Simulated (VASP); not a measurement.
A run of VASP 6.6.1 is set up as follows.

File INCAR:

```
SYSTEM = H3Cl4
PREC = Accurate
ENCUT = 1000
EDIFF = 1E-6
ISMEAR = 0
SIGMA = 0.1
LREAL = .FALSE.
LASPH = .TRUE.
NELM = 120
ALGO = Normal
ISIF = 2
LWAVE = .FALSE.
LCHARG = .FALSE.
GGA = PE
NBANDS = 24
GGA_COMPAT = .FALSE.
```

KPOINTS

```
regular mesh
0
G
  2 3 4
  0 0 0
```

File POSCAR:

```
H3Cl4
1.0
   -5.0869420000     -0.0304660000      5.8901200000
   -0.0178560000     -5.3919180000      0.0126120000
    2.5186640000      0.0015600000      2.9235410000
H Cl
3 4
Direct
    0.4621306024      0.8344656577      0.0626096968
    0.9636805025      0.8284879972      0.0678428344
    0.5321364078      0.3219023347      0.9167054163
    0.3786610644      0.0037623880      0.2562664386
    0.8707960756      0.9930984452      0.2513177210
    0.1237630823      0.5069891531      0.7394271010
    0.6270352182      0.5037525792      0.7467013437
```

Potentials or basis: VASP PAW PBE potentials, release 64 (H_h, Cl).

Command:

```console
$ cat potpaw_PBE.64/H_h/POTCAR potpaw_PBE.64/Cl/POTCAR > POTCAR
$ mpirun -np 1 vasp_std > vasp.out
```

(1) Predict the pressure.

(2) Estimate the largest force.

## Answers

(1) -0.3 GPa.

(2) 1.007 eV/Å.

Caveat: the k points lie up to 0.41 Å⁻¹ apart, too coarse for converged energies and pressures of a metal; an odd number of electrons without spin polarisation forces a metal; a magnetic or distorted state may lie lower.

Time and hardware: the PBE single point behind this (7 atoms in its input) needed 74 s of wall time on one MPI rank of AMD EPYC 9R45 (Zen 5). The host was shared with other jobs, which can slow a run.
